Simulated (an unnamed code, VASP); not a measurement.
**Two plane-wave programs on Hf2Ge3Ru**

INCAR

```
PREC = Accurate
ENCUT = 520
EDIFF = 1E-6
ISMEAR = 0
SIGMA = 0.1
LREAL = False
LASPH = True
NELM = 80
ALGO = Normal
ISIF = 2
LWAVE = False
LCHARG = False
GGA = PE
NBANDS = 47
```

Contents of KPOINTS:

```
regular mesh
0
Gamma
  6 6 2
```

The input POSCAR:

```
Hf2Ge3Ru
1.0
    3.6042318000      0.0000000000      0.0000000000
    0.0000000000      3.6042318000      0.0000000000
    0.0000000000      0.0000000000      7.8991456900
Hf Ge Ru
2 3 1
Direct
    0.0000000000      0.5000000000      0.7340000300
    0.5000000000      0.0000000000      0.2659999700
    0.5000000000      0.5000000000      0.0000000000
    0.0000000000      0.5000000000      0.3820000000
    0.5000000000      0.0000000000      0.6180000000
    0.0000000000      0.0000000000      0.0000000000
```

Input for the unnamed code:

```yaml
crystal:
  lattice:
    - [3.6042318, 0.0, 0.0]
    - [0.0, 3.6042318, 0.0]
    - [0.0, 0.0, 7.89914569]
  atoms:
    - { symbol: Hf, position: [0.0, 0.5, 0.73400003] }
    - { symbol: Hf, position: [0.5, 0.0, 0.26599997] }
    - { symbol: Ge, position: [0.5, 0.5, 0.0] }
    - { symbol: Ge, position: [0.0, 0.5, 0.382] }
    - { symbol: Ge, position: [0.5, 0.0, 0.618] }
    - { symbol: Ru, position: [0.0, 0.0, 0.0] }
basis:
  ecutwfc: 420
kpoints:
  mp_grid: { grid: [6, 6, 2] }
hamiltonian:
  xc: pbe
scf:
  occupations: { method: gaussian, width: 0.1 }
  lower_state_search: "off"
output:
  forces: true
  stress: true
  eigenvalues: true
```

Change from the starting cell: species swapped into the Hf2CuSb3 type (P-4m2, No. 115).

Alike in both runs: task single point; functional PBE; k mesh 6 × 6 × 2; occupations gaussian, width 0.1 eV; no spin polarisation.

|  | VASP | unnamed code |
| --- | --- | --- |
| version | VASP 6.6.1 | unnamed code |
| potentials or method | VASP PAW PBE potentials, release 64 (Hf_pv, Ge_d, Ru_pv) | scalar-relativistic, plane waves, PAW |
| plane-wave cutoff (eV) | 520 | 420 |
| valence electrons in the cell | 76 | 110 |

|  | VASP | unnamed code | unnamed code less VASP |
| --- | --- | --- | --- |
| gap on the k mesh at the Fermi level (eV) | none | none | - |
| pressure (GPa) | 12.6 | 12.9 | +0.25 |
| traceless stress, the component that is largest in VASP (GPa) | 0.44 | 0.56 | +0.119 |
| rms of the force components (eV/Å) | 0.216 | 0.209 | -0.0077 |

Atom by atom the forces differ by 0.008 eV/Å (rms over components). A gap of «none» marks a metal or a gap that the smearing closes. VASP's potentials hold 76 valence electrons a cell and the unnamed code's 110, so a difference there can come from the potentials and not from the codes.

The k mesh is coarse, so the values compare programs but aren't converged. Spin-orbit coupling is off throughout.

Time and hardware:

- unnamed code: 11 s of wall time on 1 thread of an Arm Neoverse V2, started by `dft run input.yaml --threads 1 --pin off --max-ram 2560MiB --backend cpu --events-out ev --progress --plain --runs-dir out`.

Each run was timed once on a host shared with other jobs, which can slow it. A time includes anything else that the run computed. The unnamed code was a development build.
